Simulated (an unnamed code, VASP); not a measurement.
## RbCl in VASP and in the unnamed code

```
Rb Cl
1.0
     0.00000    3.27400    3.27400
     3.27400    0.00000    3.27400
     3.27400    3.27400    0.00000
Rb Cl
1 1
Direct
  0.00000 0.00000 0.00000
  0.50000 0.50000 0.50000
```

Alike in both runs: task relaxation of cell and atoms; functional PBEsol; k mesh 6 × 6 × 6; occupations gaussian, width 0.02 eV; no spin polarisation.

|  | VASP | unnamed code |
| --- | --- | --- |
| version | VASP 6.6.1 | unnamed code |
| potentials or method | VASP PAW PBE potentials, release 64 (Rb_sv, Cl), cutoff 500 eV | scalar-relativistic, plane waves, PAW |
| valence electrons in the cell | 16 | 16 |

```csv
,VASP,unnamed code,unnamed code less VASP
"gap on the k mesh at the Fermi level, each at its own relaxed structure (eV)",4.89,4.89,+0.004
relaxed volume (Å³/atom),35.09,35.09,0.000
relaxed cell length with the largest relative difference (Å),4.630,4.630,0.0000
```

VASP's potentials were made for PBE, not for PBEsol.

Noted on VASP's run: the relaxation stopped at its first step, so nothing moved.
